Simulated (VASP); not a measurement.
# W in VASP: single point with PBE

Aim: the single point of W with PBE.

All numbers are computed with VASP 6.6.1; they aren't measurements. Logs are shortened: lines on timing, memory, paths and dates and some standing lists are left out, and cuts for length are marked.

### Step 1. The cell of the first run

The cell holds a slab with vacuum, 4 atoms: a = 2.855 Å, b = 4.037 Å, c = 19.457 Å, α = 90.00°, β = 90.00°, γ = 90.00°.

### Step 2. Single point, PBE

Contents of INCAR:

```
SYSTEM = W
PREC     = Accurate       ! precision mode
ENCUT    = 400            ! plane-wave cutoff, eV
EDIFF    = 1E-6           ! SCF threshold, eV
ISMEAR   = 0              ! smearing method
SIGMA    = 0.1            ! smearing width, eV
LREAL    = .False.        ! projectors in reciprocal space
LASPH    = .True.         ! aspherical terms in the spheres
NELM     = 120            ! most SCF steps
ALGO     = Normal         ! electronic algorithm
ISIF     = 2              ! what is computed and relaxed
LWAVE    = .False.        ! write WAVECAR
LCHARG   = .False.        ! write CHGCAR
LDIPOL   = .True.       
IDIPOL   = 3            
DIPOL    = 0.5 0.5 0.311
GGA      = PE             ! functional
NBANDS   = 36             ! bands
GGA_COMPAT= .False.      
NELMDL   = -8
```

Contents of KPOINTS:

```
Automatic mesh
0
Gamma
  9 7 1
  0 0 0
```

Contents of POSCAR:

```
W
1.0
    2.8547213223      0.0000000000      0.0000000000
    0.0000000000      4.0371856107      0.0000000000
    0.0000000000      0.0000000000     19.4570327473
W
4
Direct
    0.5000000000      0.5000000000      0.2055811928
    0.0000000000      0.0000000000      0.2789408195
    0.5000000000      0.5000000000      0.3513926690
    0.0000000000      0.0000000000      0.4089540708
```

Potentials or basis: VASP PAW PBE potentials, release 64 (W_sv).

The run is started by

```console
$ cat potpaw_PBE.64/W_sv/POTCAR > POTCAR
$ mpirun -np 1 vasp_std > vasp.out
```

OUTCAR:

```text
SYSTEM = W
   PREC = Accurate
   ENCUT = 400
   EDIFF = 1E-6
   ISMEAR = 0
   LREAL = .False.
   LASPH = .True.
   NELM = 120
   ISIF = 2
   GGA = PE
   NELMDL = -8

 ion  position               nearest neighbor table
   1  0.500  0.500  0.206-   3 2.84   2 2.85   2 2.85   2 2.85   2 2.85
   2  0.000  0.000  0.279-   4 2.53   3 2.85   3 2.85   3 2.85   3 2.85   1 2.85   1 2.85   1 2.85
                             1 2.85
   3  0.500  0.500  0.351-   4 2.71   4 2.71   4 2.71   4 2.71   1 2.84   2 2.85   2 2.85   2 2.85
                             2 2.85
   4  0.000  0.000  0.409-   2 2.53   3 2.71   3 2.71   3 2.71   3 2.71

  LATTYP: Found a simple orthorhombic cell.
 ALAT       =     2.8547213223
 B/A-ratio  =     1.4142135623
 C/A-ratio  =     6.8157380531

  Lattice vectors:

 A1 = (   2.8547213223,   0.0000000000,   0.0000000000)
 A2 = (   0.0000000000,   4.0371856107,   0.0000000000)
 A3 = (   0.0000000000,   0.0000000000,  19.4570327473)

Analysis of symmetry for initial positions (statically):
=====================================================================
 Subroutine PRICEL returns:
 Original cell was already a primitive cell.

 Routine SETGRP: Setting up the symmetry group for a
 simple orthorhombic supercell.

 Subroutine GETGRP returns: Found  4 space group operations
 (whereof  4 operations were pure point group operations)
 out of a pool of  8 trial point group operations.

The static configuration has the point symmetry C_2v.

Analysis of symmetry for dynamics (positions and initial velocities):
=====================================================================
 Subroutine PRICEL returns:
 Original cell was already a primitive cell.

 Routine SETGRP: Setting up the symmetry group for a
 simple orthorhombic supercell.

 Subroutine GETGRP returns: Found  4 space group operations
 (whereof  4 operations were pure point group operations)
 out of a pool of  8 trial point group operations.

The dynamic configuration has the point symmetry C_2v.

 Subroutine INISYM returns: Found  4 space group operations
 (whereof  4 operations are pure point group operations),
 and found     1 'primitive' translations

----------------------------------------------------------------------------------------

                                     Primitive cell

  volume of cell :     224.2431

  direct lattice vectors                    reciprocal lattice vectors
     2.854721322  0.000000000  0.000000000     0.350296890  0.000000000  0.000000000
     0.000000000  4.037185611  0.000000000     0.000000000  0.247697306  0.000000000
     0.000000000  0.000000000 19.457032747     0.000000000  0.000000000  0.051395298

  length of vectors
     2.854721322  4.037185611 19.457032747     0.350296890  0.247697306  0.051395298

  position of ions in fractional coordinates (direct lattice)
     0.500000000  0.500000000  0.205581193
     0.000000000  0.000000000  0.278940820
     0.500000000  0.500000000  0.351392669
     0.000000000  0.000000000  0.408954071

  ion indices of the primitive-cell ions
   primitive index   ion index
                 1           1
                 2           2
                 3           3
                 4           4

----------------------------------------------------------------------------------------

 KPOINTS: Automatic mesh

Automatic generation of k-mesh.
 Grid dimensions read from file:
 generate k-points for:    9    7    1

 Generating k-lattice:

  Cartesian coordinates                     Fractional coordinates (reciprocal lattice)
     0.038921877  0.000000000  0.000000000     0.111111111  0.000000000  0.000000000
     0.000000000  0.035385329  0.000000000     0.000000000  0.142857143  0.000000000
     0.000000000  0.000000000  0.051395298     0.000000000  0.000000000  1.000000000

  Length of vectors
     0.038921877  0.035385329  0.051395298

  Shift w.r.t. Gamma in fractional coordinates (k-lattice)
     0.000000000  0.000000000  0.000000000

 Subroutine IBZKPT returns following result:
 ===========================================

 Found     20 irreducible k-points:

 Following reciprocal coordinates:
            Coordinates               Weight
  0.000000  0.000000  0.000000      1.000000
  0.111111  0.000000  0.000000      2.000000
  0.222222  0.000000  0.000000      2.000000
  0.333333  0.000000  0.000000      2.000000
  0.444444  0.000000  0.000000      2.000000
  0.000000  0.142857  0.000000      2.000000
[... 12 lines left out ...]
  0.333333  0.428571  0.000000      4.000000
  0.444444  0.428571  0.000000      4.000000
   k-points           NKPTS =     20   k-points in BZ     NKDIM =     20   number of bands    NBANDS=     36
   number of dos      NEDOS =    301   number of ions     NIONS =      4
   total plane-waves  NPLWV =  71680
   dimension x,y,z NGX =    20 NGY =   28 NGZ =  128
   dimension x,y,z NGXF=    40 NGYF=   56 NGZF=  256
   ions per type =               4
   NGX,Y,Z   is equivalent  to a cutoff of  11.65, 11.53, 10.94 a.u.
   NGXF,Y,Z  is equivalent  to a cutoff of  23.29, 23.06, 21.87 a.u.
 SYSTEM =  W
   PREC   = accura    normal or accurate (medium, high low for compatibility)
   ISTART =      0    job   : 0-new  1-cont  2-samecut
   ICHARG =      2    charge: 1-file 2-atom 10-const
   ISPIN  =      1    spin polarized calculation?
   LNONCOLLINEAR =      F non collinear calculations
   LSORBIT =      F    spin-orbit coupling
   LASPH  =      T    aspherical Exc in radial PAW
   ENCUT  =  400.0 eV  29.40 Ry    5.42 a.u.   4.66  6.58 31.73*2*pi/ulx,y,z
   NELM   =    120;   NELMIN=  2; NELMDL= -8     # of ELM steps
   EDIFF  = 0.1E-05   stopping-criterion for ELM
   LREAL  =      F    real-space projection
   EDIFFG = 0.1E-04   stopping-criterion for IOM
   NSW    =      0    number of steps for IOM
   IBRION =     -1    ionic relax: 0-MD 1-quasi-New 2-CG
   NFREE  =      0    steps in history (QN), initial steepest desc. (CG)
   ISIF   =      2    stress and relaxation
   ISYM   =      2    0-nonsym 1-usesym 2-fastsym
   POTIM  = 0.5000    time-step for ionic-motion
   TEBEG  =    0.0;   TEEND  =   0.0 temperature during run
   PSTRESS=    0.0 pullay stress
   NELECT =      56.0000    total number of electrons
   NUPDOWN=      -1.0000    fix difference up-down
   EMIN   =  10.00;   EMAX   =-10.00  energy-range for DOS
   EFERMI =   0.00;   METHOD = LEGACY
   ISMEAR =     0;   SIGMA  =   0.10  broadening in eV -4-tet -1-fermi 0-gaus
   EFERMI_NEDOS =   21; number of points for ismear=-14 and -15
   IALGO  =     38    algorithm
   IMIX   =      4    mixing-type and parameters
     AMIX     =   0.40;   BMIX     =  1.00
     AMIX_MAG =   1.60;   BMIX_MAG =  1.00
  volume/ion in A,a.u.               =      56.06       378.32
  Fermi-wavevector in a.u.,A,eV,Ry     =   1.030935  1.948184 14.460630  1.062826
  Thomas-Fermi vector in A             =   2.165058
   LORBIT       =      0    0 simple, 1 ext, 2 COOP (PROOUT), +10 PAW based schemes
   GGA     = PE    functional components
   LHFCALC =     F    Hartree Fock is set to
   AEXX    =    0.0000 exact exchange contribution
   IVDW    =     0    specifies the selected vdW correction
   LEPSILON=     F    determine dielectric tensor
   LRPA    =     F    only Hartree local field effects (RPA)
 non-spin polarized calculation
 Gauss-broadening in eV      SIGMA  =   0.10
  energy-cutoff  :      400.00
  volume of cell :      224.24
 maximum number of plane-waves:      4102
 NGX is ok and might be reduce to    20

 dipolmoment           0.000000      0.000000     -0.007120 electrons x Angstroem

 number of electron      56.0000010 magnetization

 dipolmoment           0.000000      0.000000      0.012332 electrons x Angstroem

 Free energy of the ion-electron system (eV)
  ---------------------------------------------------
  ext. energy  EPLUGINS =         0.00000000
  ---------------------------------------------------
  free energy    TOTEN  =       -45.67106599 eV

  energy without entropy =      -45.63598560  energy(sigma->0) =      -45.65352579

 E-fermi :   0.2527     XC(G=0):  -5.0477

 val. band max:        0.2461487879   @ k =   0.4444   0.0000   0.0000
 cond. band min:       0.2672696322   @ k =   0.0000   0.1429   0.0000
 fundamental gap:      0.0211208443
 Fermi energy:         0.2527049815

 k-point     1 :       0.0000    0.0000    0.0000
  band No.  band energies     occupation
      1     -73.6686      2.00000
      2     -73.4643      2.00000
      3     -73.3613      2.00000
      4     -73.2701      2.00000
      5     -38.2067      2.00000
      6     -38.1587      2.00000
[... 28 lines left out ...]
     35       2.7628      0.00000
     36       3.0884      0.00000

 k-point     2 :       0.1111    0.0000    0.0000
  band No.  band energies     occupation
      1     -73.6640      2.00000
      2     -73.4575      2.00000
      3     -73.3567      2.00000
      4     -73.2698      2.00000
      5     -38.1684      2.00000
      6     -38.1604      2.00000
[... 28 lines left out ...]
     35       2.5362      0.00000
     36       3.1507      0.00000

 k-point     3 :       0.2222    0.0000    0.0000
  band No.  band energies     occupation
      1     -73.6524      2.00000
      2     -73.4400      2.00000
      3     -73.3441      2.00000
      4     -73.2703      2.00000
      5     -38.1772      2.00000
      6     -38.0614      2.00000
[... 28 lines left out ...]
     35       2.9457      0.00000
     36       3.3548      0.00000
[... 586 lines left out ...]
 k-point    19 :       0.3333    0.4286    0.0000
  band No.  band energies     occupation
      1     -73.6378      2.00000
      2     -73.4131      2.00000
      3     -73.3182      2.00000
      4     -73.2902      2.00000
      5     -38.2219      2.00000
      6     -38.1467      2.00000
[... 28 lines left out ...]
     35       2.9499      0.00000
     36       3.3993      0.00000

 k-point    20 :       0.4444    0.4286    0.0000
  band No.  band energies     occupation
      1     -73.6303      2.00000
      2     -73.4050      2.00000
      3     -73.3097      2.00000
      4     -73.2834      2.00000
      5     -38.2789      2.00000
      6     -38.2435      2.00000
[... 28 lines left out ...]
     35       3.3980      0.00000
     36       4.0567      0.00000

------------------------ aborting loop because EDIFF is reached ----------------------------------------

 vacuum level on the upper side and lower side of the slab       (xc-potential included)        -0.063        -0.234

  FORCE on cell =-STRESS in cart. coord.  units (eV):
  Direction    XX          YY          ZZ          XY          YZ          ZX
  --------------------------------------------------------------------------------------
  -------------------------------------------------------------------------------------
  Total       -3.0943191     -1.5484801     -3.0260473      0.0000000      0.0000000      0.0000000
  in kB      -22.1083656    -11.0636181    -21.6205754      0.0000000      0.0000000      0.0000000
  external PRESSURE =     -18.2641864 kB  Pullay stress =       0.0000000 kB

 VOLUME and BASIS-vectors are now :
 -----------------------------------------------------------------------------
  energy-cutoff  :      400.00
  volume of cell :      224.24
      direct lattice vectors                 reciprocal lattice vectors
     2.854721322  0.000000000  0.000000000     0.350296890  0.000000000  0.000000000
     0.000000000  4.037185611  0.000000000     0.000000000  0.247697306  0.000000000
     0.000000000  0.000000000 19.457032747     0.000000000  0.000000000  0.051395298

 POSITION                                       TOTAL-FORCE (eV/Angst)
 -----------------------------------------------------------------------------------
      1.42736      2.01859      4.00000         0.000000      0.000000      2.200485
      0.00000      0.00000      5.42736         0.000000      0.000000     -2.228632
      1.42736      2.01859      6.83706         0.000000      0.000000     -0.085587
      0.00000      0.00000      7.95703         0.000000      0.000000      0.113733
 -----------------------------------------------------------------------------------
    total drift:                               -0.000000      0.000000     -0.000288

  FREE ENERGIE OF THE ION-ELECTRON SYSTEM (eV)
  ---------------------------------------------------
  free  energy   TOTEN  =       -45.6710659931 eV

  energy  without entropy=      -45.6359855964  energy(sigma->0) =      -45.65352579

 vacuum level on the upper side and lower side of the slab         4.384         4.205
```

Run time: 6.5 min. Hardware: 1 thread of AMD EPYC, shared host; peak memory 0.26 GiB.

What came out:

| Item | Value |
| --- | --- |
| Free energy | -45.6711 eV |
| Largest force | 2.229 eV/Å |
| Band gap on the k mesh | zero (bands 28 and 29 overlap by 0.59 eV) |

Forces in eV/Å, atoms in the order of the input:
```
W    0.000  0.000  2.200
W    0.000  0.000 -2.229
W    0.000  0.000 -0.086
W    0.000  0.000  0.114
```

Levels at points of the mesh, in eV from the Fermi level:
| k point | band 25 | band 26 | band 27 | band 28 | band 29 | band 30 | band 31 | band 32 |
| --- | --- | --- | --- | --- | --- | --- | --- | --- |
| (0.00, 0.00, 0.00) | -0.95 | -0.68 | -0.67 | -0.07 | 0.13 | 0.76 | 0.93 | 1.15 |

Caveat: spin-orbit coupling is left out, which moves the levels of the heavy elements.

The gap in the log of VASP goes by the Fermi energy; the results here count the filled bands.